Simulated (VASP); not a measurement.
# HfSi7O16 (a cell with a defect) in VASP: relaxation of the atoms with PBE

Aim: the relaxation of the atoms of HfSi7O16 (a cell with a defect) with PBE.

All numbers are computed with VASP 6.6.1; they aren't measurements. Logs are shortened: lines on timing, memory, paths and dates and some standing lists are left out, and cuts for length are marked.

## Step 1: The cell of the first run

The cell holds a defect, 24 atoms: a = 7.108 Å, b = 7.108 Å, c = 7.372 Å, α = 90.00°, β = 90.00°, γ = 90.00°.

## Step 2: Relaxation of the atoms, PBE

INCAR

```
ALGO = Normal
EDIFF = 1E-6
EDIFFG = -0.03
ENCUT = 520
GGA = PE
IBRION = 2
ISIF = 2
ISMEAR = 0
KPAR = 2
LASPH = T
LCHARG = F
LREAL = Auto
LWAVE = F
NELM = 80
NSW = 60
PREC = Accurate
SIGMA = 0.02
```

KPOINTS

```
Automatic mesh
0
Gamma
  2 2 2
  0.5 0.5 0.5
```

POSCAR

```
HfSi7O16
1.0
    5.0262972877     -5.0262972877      0.0000000000
   -5.0262972877     -5.0262972877      0.0000000000
    0.0000000000      0.0000000000     -7.3717413094
Hf Si O
1 7 16
Direct
    0.5000000000      0.5000000000      0.0000000000
    0.0000000000      0.5000000000      0.5000000000
    0.0000000000      1.0000000000      1.0000000000
    0.5000000000      1.0000000000      0.5000000000
    0.7500000000      0.2500000000      0.2500000000
    0.2500000000      0.2500000000      0.7500000000
    0.2500000000      0.7500000000      0.2500000000
    0.7500000000      0.7500000000      0.7500000000
    0.9212393059      0.3287606941      0.3750000000
    0.4212393059      0.3287606941      0.8750000000
    0.4212393059      0.8287606941      0.3750000000
    0.9212393059      0.8287606941      0.8750000000
    0.8287606941      0.0787606941      0.1250000000
    0.3287606941      0.0787606941      0.6250000000
    0.3287606941      0.5787606941      0.1250000000
    0.8287606941      0.5787606941      0.6250000000
    0.6712393059      0.4212393059      0.1250000000
    0.1712393059      0.4212393059      0.6250000000
    0.1712393059      0.9212393059      0.1250000000
    0.6712393059      0.9212393059      0.6250000000
    0.5787606941      0.1712393059      0.3750000000
    0.0787606941      0.1712393059      0.8750000000
    0.0787606941      0.6712393059      0.3750000000
    0.5787606941      0.6712393059      0.8750000000
```

Potentials or basis: VASP PAW PBE potentials, release 64 (Hf_pv, Si, O).

Run with:

```bash
> cat potpaw_PBE.64/Hf_pv/POTCAR potpaw_PBE.64/Si/POTCAR potpaw_PBE.64/O/POTCAR > POTCAR
> mpirun -np 2 vasp_std > vasp.out
```

OUTCAR:

```text
EDIFF = 1E-6
   EDIFFG = -0.03
   ENCUT = 520
   GGA = PE
   IBRION = 2
   ISIF = 2
   ISMEAR = 0
   LASPH = T
   LREAL = Auto
   NELM = 80
   NSW = 60
   PREC = Accurate

 ion  position               nearest neighbor table
   1  0.500  0.500  0.000-  10 1.63  15 1.63  17 1.63  24 1.63   5 3.12   6 3.12   7 3.12   8 3.12

   2  0.000  0.500  0.500-   9 1.63  16 1.63  18 1.63  23 1.63   5 3.12   6 3.12   7 3.12   8 3.12

   3  0.000  0.000  0.000-  12 1.63  13 1.63  19 1.63  22 1.63   5 3.12   6 3.12   7 3.12   8 3.12
[... 13 lines left out ...]
  11  0.421  0.829  0.375-   4 1.63   7 1.63
  12  0.921  0.829  0.875-   3 1.63   8 1.63
  13  0.829  0.079  0.125-   3 1.63   5 1.63
  14  0.329  0.079  0.625-   4 1.63   6 1.63
[... 8 lines left out ...]
  23  0.079  0.671  0.375-   2 1.63   7 1.63
  24  0.579  0.671  0.875-   1 1.63   8 1.63

  LATTYP: Found a simple tetragonal cell.
 ALAT       =     7.1082577928
 C/A-ratio  =     1.0370672427

  Lattice vectors:

 A1 = (   5.0262972877,  -5.0262972877,   0.0000000000)
 A2 = (  -5.0262972877,  -5.0262972877,   0.0000000000)
 A3 = (   0.0000000000,   0.0000000000,  -7.3717413094)

Analysis of symmetry for initial positions (statically):
=====================================================================
 Subroutine PRICEL returns:
 Original cell was already a primitive cell.

 Routine SETGRP: Setting up the symmetry group for a
 simple tetragonal supercell.

 Subroutine GETGRP returns: Found  4 space group operations
 (whereof  4 operations were pure point group operations)
 out of a pool of 16 trial point group operations.

The static configuration has the point symmetry S_4 .

Analysis of symmetry for dynamics (positions and initial velocities):
=====================================================================
 Subroutine PRICEL returns:
 Original cell was already a primitive cell.

 Routine SETGRP: Setting up the symmetry group for a
 simple tetragonal supercell.

 Subroutine GETGRP returns: Found  4 space group operations
 (whereof  4 operations were pure point group operations)
 out of a pool of 16 trial point group operations.

The dynamic configuration has the point symmetry S_4 .

 Subroutine INISYM returns: Found  4 space group operations
 (whereof  4 operations are pure point group operations),
 and found     1 'primitive' translations

----------------------------------------------------------------------------------------

                                     Primitive cell

  volume of cell :     372.4744

  direct lattice vectors                    reciprocal lattice vectors
     5.026297288 -5.026297288  0.000000000     0.099476806 -0.099476806  0.000000000
    -5.026297288 -5.026297288  0.000000000    -0.099476806 -0.099476806  0.000000000
     0.000000000  0.000000000 -7.371741309     0.000000000  0.000000000 -0.135653160

  length of vectors
     7.108257793  7.108257793  7.371741309     0.140681448  0.140681448  0.135653160

  position of ions in fractional coordinates (direct lattice)
     0.500000000  0.500000000  0.000000000
     0.000000000  0.500000000  0.500000000
     0.000000000  0.000000000  0.000000000
     0.500000000  0.000000000  0.500000000
     0.750000000  0.250000000  0.250000000
     0.250000000  0.250000000  0.750000000
[... 16 lines left out ...]
     0.078760694  0.671239306  0.375000000
     0.578760694  0.671239306  0.875000000

  ion indices of the primitive-cell ions
   primitive index   ion index
                 1           1
                 2           2
                 3           3
                 4           4
                 5           5
                 6           6
[... 16 lines left out ...]
                23          23
                24          24

----------------------------------------------------------------------------------------

 KPOINTS: Automatic mesh

Automatic generation of k-mesh.
 Grid dimensions read from file:
 generate k-points for:    2    2    2

 Generating k-lattice:

  Cartesian coordinates                     Fractional coordinates (reciprocal lattice)
     0.049738403 -0.049738403  0.000000000     0.500000000  0.000000000  0.000000000
    -0.049738403 -0.049738403  0.000000000     0.000000000  0.500000000  0.000000000
     0.000000000  0.000000000 -0.067826580     0.000000000  0.000000000  0.500000000

  Length of vectors
     0.070340724  0.070340724  0.067826580

  Shift w.r.t. Gamma in fractional coordinates (k-lattice)
     0.500000000  0.500000000  0.500000000

 Subroutine IBZKPT returns following result:
 ===========================================

 Found      1 irreducible k-points:

 Following reciprocal coordinates:
            Coordinates               Weight
  0.250000  0.250000  0.250000      8.000000
   k-points           NKPTS =      1   k-points in BZ     NKDIM =      1   number of bands    NBANDS=     80
   number of dos      NEDOS =    301   number of ions     NIONS =     24
   total plane-waves  NPLWV = 163296
   dimension x,y,z NGX =    54 NGY =   54 NGZ =   56
   dimension x,y,z NGXF=   108 NGYF=  108 NGZF=  112
   ions per type =               1   7  16
   NGX,Y,Z   is equivalent  to a cutoff of  12.63, 12.63, 12.63 a.u.
   NGXF,Y,Z  is equivalent  to a cutoff of  25.26, 25.26, 25.26 a.u.
 SYSTEM =  unknown system
   PREC   = accura    normal or accurate (medium, high low for compatibility)
   ISTART =      0    job   : 0-new  1-cont  2-samecut
   ICHARG =      2    charge: 1-file 2-atom 10-const
   ISPIN  =      1    spin polarized calculation?
   LNONCOLLINEAR =      F non collinear calculations
   LSORBIT =      F    spin-orbit coupling
   LASPH  =      T    aspherical Exc in radial PAW
   ENCUT  =  520.0 eV  38.22 Ry    6.18 a.u.  13.22 13.22 13.71*2*pi/ulx,y,z
   NELM   =     80;   NELMIN=  2; NELMDL= -5     # of ELM steps
   EDIFF  = 0.1E-05   stopping-criterion for ELM
   LREAL  =      T    real-space projection
   EDIFFG = -.3E-01   stopping-criterion for IOM
   NSW    =     60    number of steps for IOM
   IBRION =      2    ionic relax: 0-MD 1-quasi-New 2-CG
   NFREE  =      1    steps in history (QN), initial steepest desc. (CG)
   ISIF   =      2    stress and relaxation
   ISYM   =      2    0-nonsym 1-usesym 2-fastsym
   POTIM  = 0.5000    time-step for ionic-motion
   TEBEG  =    0.0;   TEEND  =   0.0 temperature during run
   PSTRESS=    0.0 pullay stress
   NELECT =     134.0000    total number of electrons
   NUPDOWN=      -1.0000    fix difference up-down
   EMIN   =  10.00;   EMAX   =-10.00  energy-range for DOS
   EFERMI =   0.00;   METHOD = LEGACY
   ISMEAR =     0;   SIGMA  =   0.02  broadening in eV -4-tet -1-fermi 0-gaus
   EFERMI_NEDOS =   21; number of points for ismear=-14 and -15
   IALGO  =     38    algorithm
   IMIX   =      4    mixing-type and parameters
     AMIX     =   0.40;   BMIX     =  1.00
     AMIX_MAG =   1.60;   BMIX_MAG =  1.00
  volume/ion in A,a.u.               =      15.52       104.73
  Fermi-wavevector in a.u.,A,eV,Ry     =   1.164334  2.200272 18.445064  1.355674
  Thomas-Fermi vector in A             =   2.300873
   LORBIT       =      0    0 simple, 1 ext, 2 COOP (PROOUT), +10 PAW based schemes
   GGA     = PE    functional components
   LHFCALC =     F    Hartree Fock is set to
   AEXX    =    0.0000 exact exchange contribution
   IVDW    =     0    specifies the selected vdW correction
   LEPSILON=     F    determine dielectric tensor
   LRPA    =     F    only Hartree local field effects (RPA)
 conjugate gradient relaxation of ions
 non-spin polarized calculation
 Gauss-broadening in eV      SIGMA  =   0.02
  energy-cutoff  :      520.00
  volume of cell :      372.47
 maximum number of plane-waves:     10023
 NGX is ok and might be reduce to    54
   NGX = 27   NGY = 27   NGZ = 27

--------------------------------------- Ionic step        1  -------------------------------------------

 number of electron     134.0000009 magnetization

 Free energy of the ion-electron system (eV)
  ---------------------------------------------------
  ext. energy  EPLUGINS =         0.00000000
  ---------------------------------------------------
  free energy    TOTEN  =      -186.04576391 eV

  energy without entropy =     -186.04576391  energy(sigma->0) =     -186.04576391

------------------------ aborting loop because EDIFF is reached ----------------------------------------

  FORCE on cell =-STRESS in cart. coord.  units (eV):
  Direction    XX          YY          ZZ          XY          YZ          ZX
  --------------------------------------------------------------------------------------
  -------------------------------------------------------------------------------------
  Total       45.5812619     45.5812619     44.4654897     -0.0000002     -0.0000000     -0.0000000
  in kB      196.0651926    196.0651926    191.2657623     -0.0000010     -0.0000000     -0.0000000
  external PRESSURE =     194.4653825 kB  Pullay stress =       0.0000000 kB
[... 155 lines left out ...]
  FREE ENERGIE OF THE ION-ELECTRON SYSTEM (eV)
  ---------------------------------------------------
  free  energy   TOTEN  =      -192.2099149024 eV

  energy  without entropy=     -192.2099149024  energy(sigma->0) =     -192.20991490

 E-fermi :   0.6550     XC(G=0):  -8.1796

 val. band max:        0.4789063283   @ k =   0.2500   0.2500   0.2500
 cond. band min:       5.3668056067   @ k =   0.2500   0.2500   0.2500
 fundamental gap:      4.8878992784
 Fermi energy:         0.6549625878

 k-point     1 :       0.2500    0.2500    0.2500
  band No.  band energies     occupation
      1     -27.3565      2.00000
      2     -27.3565      2.00000
      3     -27.3153      2.00000
      4     -20.0973      2.00000
      5     -19.7884      2.00000
      6     -19.7643      2.00000
[... 71 lines left out ...]
     78       8.4860      0.00000
     79       8.6770      0.00000
 [bands above 79 left out]

[... ionic steps 4 to 46 ...]

--------------------------------------- Ionic step       47  -------------------------------------------

 number of electron     134.0000006 magnetization

------------------------ aborting loop because EDIFF is reached ----------------------------------------
[... 111 lines left out ...]
--------------------------------------- Ionic step       49  -------------------------------------------

 number of electron     134.0000004 magnetization

 Free energy of the ion-electron system (eV)
  ---------------------------------------------------
  ext. energy  EPLUGINS =         0.00000000
  ---------------------------------------------------
  free energy    TOTEN  =      -195.37786911 eV

  energy without entropy =     -195.37786911  energy(sigma->0) =     -195.37786911

 E-fermi :  -0.5470     XC(G=0):  -8.2174

 val. band max:       -0.6535044043   @ k =   0.2500   0.2500   0.2500
 cond. band min:       5.8633303006   @ k =   0.2500   0.2500   0.2500
 fundamental gap:      6.5168347049
 Fermi energy:        -0.5469771132

 k-point     1 :       0.2500    0.2500    0.2500
  band No.  band energies     occupation
      1     -28.9910      2.00000
      2     -28.9910      2.00000
      3     -28.9535      2.00000
      4     -19.4489      2.00000
      5     -19.1287      2.00000
      6     -19.1143      2.00000
[... 71 lines left out ...]
     78       8.6908      0.00000
     79       8.8301      0.00000
 [bands above 79 left out]

------------------------ aborting loop because EDIFF is reached ----------------------------------------

  FORCE on cell =-STRESS in cart. coord.  units (eV):
  Direction    XX          YY          ZZ          XY          YZ          ZX
  --------------------------------------------------------------------------------------
  -------------------------------------------------------------------------------------
  Total        3.7772736      3.7772736      6.3517853      0.0000011     -0.0000000      0.0000000
  in kB       16.2477264     16.2477264     27.3218413      0.0000045     -0.0000000      0.0000000
  external PRESSURE =      19.9390980 kB  Pullay stress =       0.0000000 kB
[... 39 lines left out ...]
  FREE ENERGIE OF THE ION-ELECTRON SYSTEM (eV)
  ---------------------------------------------------
  free  energy   TOTEN  =      -195.3778691145 eV

  energy  without entropy=     -195.3778691145  energy(sigma->0) =     -195.37786911

 reached required accuracy - stopping structural energy minimisation
```

It took 37 min on 2 MPI ranks of Intel Xeon Platinum 8259CL at 2.50GHz (Skylake/Cascade Lake), shared host; peak memory 0.44 GiB.

Results:

* Free energy: -195.3779 eV
* Pressure after relaxing: 2.0 GPa
* Largest force after relaxing: 0.017 eV/Å

Forces in eV/Å, atoms in the order of the input:
```
Hf   0.000  0.000  0.000
Si   0.000  0.000 -0.016
Si   0.000  0.000  0.000
Si   0.000  0.000  0.016
Si   0.000  0.005 -0.014
Si  -0.005  0.000  0.014
Si   0.000 -0.005 -0.014
Si   0.005  0.000  0.014
O    0.004  0.004 -0.015
O    0.005 -0.009 -0.010
O   -0.010 -0.010 -0.004
O   -0.005  0.008  0.014
O   -0.008 -0.005 -0.014
O   -0.004  0.004  0.015
O    0.009  0.005  0.010
O    0.010 -0.010  0.004
O   -0.009 -0.005  0.010
O   -0.010  0.010  0.004
O    0.008  0.005 -0.014
O    0.004 -0.004  0.015
O    0.010  0.010 -0.004
O    0.005 -0.008  0.014
O   -0.004 -0.004 -0.015
O   -0.005  0.009 -0.010
```

Stress tensor (GPa, compression positive):
```
1.62 0.00 0.00
0.00 1.62 0.00
0.00 0.00 2.73
```

Final structure:
```yaml
crystal:
  lattice:
    - [5.02630, -5.02630, 0.00000]
    - [-5.02630, -5.02630, 0.00000]
    - [0.00000, 0.00000, -7.37174]
  atoms:
    - { symbol: Hf, position: [0.50000, 0.50000, 0.00000] }
    - { symbol: Si, position: [0.00000, 0.50000, 0.52437] }
    - { symbol: Si, position: [0.00000, 0.00000, 0.00000] }
    - { symbol: Si, position: [0.50000, 0.00000, 0.47563] }
    - { symbol: Si, position: [0.76925, 0.25652, 0.26318] }
    - { symbol: Si, position: [0.25652, 0.23075, 0.73682] }
    - { symbol: Si, position: [0.23075, 0.74348, 0.26318] }
    - { symbol: Si, position: [0.74348, 0.76925, 0.73682] }
    - { symbol: O, position: [0.93088, 0.31664, 0.40862] }
    - { symbol: O, position: [0.44333, 0.28247, 0.85249] }
    - { symbol: O, position: [0.42519, 0.82135, 0.35639] }
    - { symbol: O, position: [0.91012, 0.83992, 0.87051] }
    - { symbol: O, position: [0.83992, 0.08988, 0.12949] }
    - { symbol: O, position: [0.31664, 0.06912, 0.59138] }
    - { symbol: O, position: [0.28247, 0.55667, 0.14751] }
    - { symbol: O, position: [0.82135, 0.57481, 0.64361] }
    - { symbol: O, position: [0.71753, 0.44333, 0.14751] }
    - { symbol: O, position: [0.17865, 0.42519, 0.64361] }
    - { symbol: O, position: [0.16008, 0.91012, 0.12949] }
    - { symbol: O, position: [0.68336, 0.93088, 0.59138] }
    - { symbol: O, position: [0.57481, 0.17865, 0.35639] }
    - { symbol: O, position: [0.08988, 0.16008, 0.87051] }
    - { symbol: O, position: [0.06912, 0.68336, 0.40862] }
    - { symbol: O, position: [0.55667, 0.71753, 0.85249] }
```

Levels at points of the mesh, in eV from the Fermi level:
```tsv
k point	band 64	band 65	band 66	band 67	band 68	band 69	band 70	band 71
(0.25, 0.25, 0.25)	-0.28	-0.22	-0.18	-0.11	6.41	6.75	6.87	7.56
```

Caveat: spin-orbit coupling is left out, which moves the levels of the heavy elements.
